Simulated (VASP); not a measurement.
# In3Se (P1) in VASP: further runs

The runs below take In3Se through single point, with PBEsol.

All numbers are computed with VASP 6.6.1; they aren't measurements. Logs are shortened: lines on timing, memory, paths and dates and some standing lists are left out, and cuts for length are marked.

## (1) The cell of the first run

The typed cell holds 4 atoms: a = 4.794 Å, b = 4.803 Å, c = 4.774 Å, α = 90.40°, β = 89.91°, γ = 90.02°.

## (2) Single point, PBEsol

Contents of INCAR:

```
SYSTEM = In3Se
PREC = Accurate
ENCUT = 520
EDIFF = 1E-7
ISMEAR = 0
SIGMA = 0.1
LREAL = .False.
LASPH = .True.
NELM = 60
ALGO = Normal
ISIF = 2
LWAVE = .False.
LCHARG = .False.
GGA = PS
NBANDS = 30
```

Contents of KPOINTS:

```
regular mesh
0
Gamma
  2 2 2
  0 0 0
```

Contents of POSCAR:

```
In3Se
1.0
    4.7937309883     -0.0010392344      0.0035528640
   -0.0010392344      4.8027233654     -0.0167690621
    0.0035528640     -0.0167690621      4.7742928897
In Se
3 1
Direct
   -0.0016971394      0.5059387232      0.4904018631
    0.4916757581     -0.0037270354      0.4923255439
    0.4998088013      0.4980509728     -0.0035194149
   -0.0060098120     -0.0035348163     -0.0103759147
```

Potentials or basis: VASP PAW PBE potentials, release 64 (In_d, Se).

On the command line:

```
cat potpaw_PBE.64/In_d/POTCAR potpaw_PBE.64/Se/POTCAR > POTCAR
mpirun -np 1 vasp_std > vasp.out
```

OUTCAR:

```text
SYSTEM = In3Se
   PREC = Accurate
   ENCUT = 520
   EDIFF = 1E-7
   ISMEAR = 0
   LREAL = .False.
   LASPH = .True.
   NELM = 60
   ISIF = 2
   GGA = PS

 ion  position               nearest neighbor table
   1  0.998  0.506  0.490-   2 3.34   4 3.34   3 3.36   3 3.37   4 3.37   2 3.38   3 3.40   2 3.40
                             4 3.41   3 3.41   2 3.45
   2  0.492  0.996  0.492-   1 3.34   3 3.35   4 3.36   1 3.38   4 3.38   4 3.39   3 3.39   3 3.39
                             4 3.40   1 3.40   3 3.41   1 3.45
   3  0.500  0.498  0.996-   2 3.35   1 3.36   1 3.37   4 3.37   4 3.38   2 3.39   2 3.39   1 3.40
                             2 3.41   4 3.41   1 3.41
   4  0.994  0.996  0.990-   1 3.34   2 3.36   3 3.37   1 3.37   3 3.38   2 3.38   2 3.39   2 3.40
                             3 3.41   1 3.41

  LATTYP: Found a triclinic cell.
 ALAT       =     4.7937324175
 B/A-ratio  =     1.4124018315
 C/A-ratio  =     1.7337329872
 COS(alpha) =     0.0002678135
 COS(beta)  =     0.5756845948
 COS(gamma) =     0.7090617031

  Lattice vectors:

 A1 = (  -4.7937309883,   0.0010392344,  -0.0035528640)
 A2 = (  -4.7972838523,   0.0178082965,  -4.7778457537)
 A3 = (  -4.7891388899,  -4.8184531931,   4.7875090878)

Analysis of symmetry for initial positions (statically):
=====================================================================
 Subroutine PRICEL returns:
 Original cell was already a primitive cell.

 Routine SETGRP: Setting up the symmetry group for a
 triclinic supercell.

 Subroutine GETGRP returns: Found  1 space group operations
 (whereof  1 operations were pure point group operations)
 out of a pool of  2 trial point group operations.

The static configuration has the point symmetry C_1 .

Analysis of symmetry for dynamics (positions and initial velocities):
=====================================================================
 Subroutine PRICEL returns:
 Original cell was already a primitive cell.

 Routine SETGRP: Setting up the symmetry group for a
 triclinic supercell.

 Subroutine GETGRP returns: Found  1 space group operations
 (whereof  1 operations were pure point group operations)
 out of a pool of  2 trial point group operations.

The dynamic configuration has the point symmetry C_1 .

 Subroutine INISYM returns: Found  1 space group operations
 (whereof  1 operations are pure point group operations),
 and found     1 'primitive' translations

----------------------------------------------------------------------------------------

[... 80 lines left out ...]
   LREAL  =      F    real-space projection
   EDIFFG = 0.1E-05   stopping-criterion for IOM
   NSW    =      0    number of steps for IOM
   IBRION =     -1    ionic relax: 0-MD 1-quasi-New 2-CG
   NFREE  =      0    steps in history (QN), initial steepest desc. (CG)
   ISIF   =      2    stress and relaxation
   ISYM   =      2    0-nonsym 1-usesym 2-fastsym
   POTIM  = 0.5000    time-step for ionic-motion
   TEBEG  =    0.0;   TEEND  =   0.0 temperature during run
   PSTRESS=    0.0 pullay stress
   NELECT =      45.0000    total number of electrons
   NUPDOWN=      -1.0000    fix difference up-down
   EMIN   =  10.00;   EMAX   =-10.00  energy-range for DOS
   EFERMI =   0.00;   METHOD = LEGACY
   ISMEAR =     0;   SIGMA  =   0.10  broadening in eV -4-tet -1-fermi 0-gaus
   EFERMI_NEDOS =   21; number of points for ismear=-14 and -15
   IALGO  =     38    algorithm
   IMIX   =      4    mixing-type and parameters
     AMIX     =   0.40;   BMIX     =  1.00
     AMIX_MAG =   1.60;   BMIX_MAG =  1.00
  volume/ion in A,a.u.               =      27.48       185.44
  Fermi-wavevector in a.u.,A,eV,Ry     =   1.215600  2.297151 20.105110  1.477684
  Thomas-Fermi vector in A             =   2.350982
   LORBIT       =      0    0 simple, 1 ext, 2 COOP (PROOUT), +10 PAW based schemes
   GGA     = PS    functional components
   LHFCALC =     F    Hartree Fock is set to
   AEXX    =    0.0000 exact exchange contribution
   IVDW    =     0    specifies the selected vdW correction
   LEPSILON=     F    determine dielectric tensor
   LRPA    =     F    only Hartree local field effects (RPA)
 non-spin polarized calculation
 Gauss-broadening in eV      SIGMA  =   0.10
  energy-cutoff  :      520.00
  volume of cell :      109.92
 maximum number of plane-waves:      3000
 NGX is ok and might be reduce to    36
   NGX = 17   NGY = 17   NGZ = 17

 number of electron      44.9999996 magnetization

 Free energy of the ion-electron system (eV)
  ---------------------------------------------------
  ext. energy  EPLUGINS =         0.00000000
  ---------------------------------------------------
  free energy    TOTEN  =       -12.32448761 eV

  energy without entropy =      -12.30437171  energy(sigma->0) =      -12.31442966

 E-fermi :   5.5275     XC(G=0):  -9.9280

 val. band max:        5.4351453820   @ k =   0.5000   0.5000   0.0000
 cond. band min:       5.6155006263   @ k =   0.5000  -0.0000   0.0000
 fundamental gap:      0.1803552442
 Fermi energy:         5.5274619123

 k-point     1 :       0.0000    0.0000    0.0000
  band No.  band energies     occupation
      1      -8.9605      2.00000
      2      -8.9348      2.00000
      3      -8.9309      2.00000
      4      -8.9294      2.00000
      5      -8.7355      2.00000
      6      -8.7307      2.00000
[... 253 lines left out ...]
     29      13.9312      0.00000
     30      14.2116      0.00000

------------------------ aborting loop because EDIFF is reached ----------------------------------------

  FORCE on cell =-STRESS in cart. coord.  units (eV):
  Direction    XX          YY          ZZ          XY          YZ          ZX
  --------------------------------------------------------------------------------------
  -------------------------------------------------------------------------------------
  Total        0.4476903      0.5006000      0.1459786      0.0091984      0.0003342      0.0013834
  in kB        6.5256462      7.2968725      2.1278206      0.1340788      0.0048712      0.0201652
  external PRESSURE =       5.3167798 kB  Pullay stress =       0.0000000 kB

 VOLUME and BASIS-vectors are now :
 -----------------------------------------------------------------------------
  energy-cutoff  :      520.00
  volume of cell :      109.92
      direct lattice vectors                 reciprocal lattice vectors
     4.793730988 -0.001039234  0.003552864     0.208605906  0.000044598 -0.000155081
    -0.001039234  4.802723365 -0.016769062     0.000044598  0.208217762  0.000731304
     0.003552864 -0.016769062  4.774292890    -0.000155081  0.000731304  0.209457785

 POSITION                                       TOTAL-FORCE (eV/Angst)
 -----------------------------------------------------------------------------------
      4.78681      2.42062      2.33638         0.023033      0.047693      0.034635
      2.35768      4.77606      2.33555        -0.006783      0.061850      0.047956
      2.39897      2.37477      4.75091         0.057161     -0.021706      0.016814
      4.76740      4.76812      4.71158        -0.073410     -0.087837     -0.099405
 -----------------------------------------------------------------------------------
    total drift:                                0.000107      0.001102     -0.000268

  FREE ENERGIE OF THE ION-ELECTRON SYSTEM (eV)
  ---------------------------------------------------
  free  energy   TOTEN  =       -12.3244876053 eV

  energy  without entropy=      -12.3043717121  energy(sigma->0) =      -12.31442966
```

OSZICAR:

```text
N       E                     dE             d eps       ncg     rms          rms(c)
DAV:   1     0.407792157676E+03    0.40779E+03   -0.21226E+04   480   0.189E+03
DAV:   2     0.297944775959E+02   -0.37800E+03   -0.36966E+03   480   0.449E+02
DAV:   3    -0.110150590322E+02   -0.40810E+02   -0.39278E+02   598   0.161E+02
DAV:   4    -0.128998150763E+02   -0.18848E+01   -0.18784E+01   560   0.358E+01
DAV:   5    -0.129701790244E+02   -0.70364E-01   -0.70359E-01   654   0.630E+00    0.453E+00
DAV:   6    -0.123489196962E+02    0.62126E+00   -0.11586E+00   698   0.995E+00    0.249E+00
DAV:   7    -0.123350327802E+02    0.13887E-01   -0.26810E-01   598   0.256E+00    0.110E+00
DAV:   8    -0.123415959292E+02   -0.65631E-02   -0.91272E-02   626   0.181E+00    0.582E-01
DAV:   9    -0.123242720405E+02    0.17324E-01   -0.40146E-02   656   0.136E+00    0.112E-01
DAV:  10    -0.123244809891E+02   -0.20895E-03   -0.29486E-03   612   0.331E-01    0.132E-01
DAV:  11    -0.123244879082E+02   -0.69191E-05   -0.23096E-04   744   0.904E-02    0.117E-01
DAV:  12    -0.123244883871E+02   -0.47890E-06   -0.13330E-05   624   0.194E-02    0.862E-02
DAV:  13    -0.123244875500E+02    0.83715E-06   -0.31661E-05   608   0.588E-02    0.710E-02
DAV:  14    -0.123244876262E+02   -0.76250E-07   -0.23404E-06   576   0.154E-02    0.390E-02
DAV:  15    -0.123244876053E+02    0.20971E-07   -0.87143E-08   408   0.217E-03
   1 F= -.12324488E+02 E0= -.12314430E+02  d E =-.201159E-01
```

It took 38 s on 1 thread of Intel Xeon Platinum 8259CL at 2.50GHz (Skylake/Cascade Lake), shared host; peak memory 0.21 GiB.

What came out:

- Free energy: -12.3245 eV
- Pressure: 0.5 GPa
- Largest force: 0.152 eV/Å

Forces in eV/Å, atoms in the order of the input:
```
In   0.023  0.048  0.035
In  -0.007  0.062  0.048
In   0.057 -0.022  0.017
Se  -0.073 -0.088 -0.099
```

Caveat: the k points lie up to 0.66 Å⁻¹ apart; the PAW data sets were made with another functional, which shifts forces and pressure a little; spin-orbit coupling is left out, which moves the levels of the heavy elements.

## (3) Single point, PBEsol

Contents of INCAR:

```
SYSTEM = In3Se
ALGO = Normal
EDIFF = 1E-6
ENCUT = 520
GGA = PS
ISIF = 2
ISMEAR = 0
LASPH = .TRUE.
LCHARG = .FALSE.
LREAL = .FALSE.
LWAVE = .FALSE.
NBANDS = 30
NELM = 100
PREC = Accurate
SIGMA = 0.1
```

Contents of KPOINTS:

```
k-points
0
G
  4 4 4
  0 0 0
```

POSCAR is that of step 2.

Potentials or basis: VASP PAW PBE potentials, release 64 (In_d, Se).

On the command line:

```
cat potpaw_PBE.64/In_d/POTCAR potpaw_PBE.64/Se/POTCAR > POTCAR
mpirun -np 1 vasp_std > vasp.out
```

Wall time 1.8 min (1 thread of Intel Xeon Platinum 8259CL at 2.50GHz (Skylake/Cascade Lake), shared host); peak memory 0.26 GiB.

It converged, with:

- Free energy: -13.1293 eV
- Pressure: -2.6 GPa
- Largest force: 0.072 eV/Å

Forces in eV/Å, atoms in the order of the input:
```
In  -0.024 -0.038  0.028
In   0.019  0.064  0.026
In   0.008 -0.027 -0.049
Se  -0.003  0.000 -0.005
```

Stress tensor (GPa, compression positive):
```
-2.56  0.00  0.03
 0.00 -2.61 -0.15
 0.03 -0.15 -2.50
```

Levels at points of the mesh, in eV from the Fermi level:
| k point | band 20 | band 21 | band 22 | band 23 | band 24 | band 25 | band 26 | band 27 |
| --- | --- | --- | --- | --- | --- | --- | --- | --- |
| (0.00, 0.00, 0.00) | -3.32 | -2.34 | -2.28 | 1.03 | 1.07 | 1.12 | 4.06 | 4.10 |
| (0.50, 0.00, 0.00) | -2.48 | -1.75 | -1.09 | -0.24 | -0.16 | 1.28 | 3.63 | 3.65 |
| (0.00, 0.50, 0.00) | -2.50 | -1.74 | -1.09 | -0.21 | -0.17 | 1.30 | 3.62 | 3.70 |
| (0.50, 0.50, 0.00) | -1.99 | -0.95 | -0.71 | -0.70 | 1.35 | 1.70 | 1.71 | 1.83 |
| (0.00, 0.00, 0.50) | -2.50 | -1.76 | -1.10 | -0.21 | -0.19 | 1.27 | 3.65 | 3.67 |
| (0.50, 0.00, 0.50) | -2.01 | -0.98 | -0.77 | -0.75 | 1.27 | 1.63 | 1.68 | 1.82 |
| (0.00, 0.50, 0.50) | -2.00 | -0.97 | -0.76 | -0.74 | 1.30 | 1.59 | 1.70 | 1.86 |
| (0.50, 0.50, 0.50) | -4.26 | -4.25 | -4.21 | -3.30 | 2.93 | 2.96 | 3.02 | 7.85 |

Caveat: the PAW data sets were made with another functional, which shifts forces and pressure a little; spin-orbit coupling is left out, which moves the levels of the heavy elements.
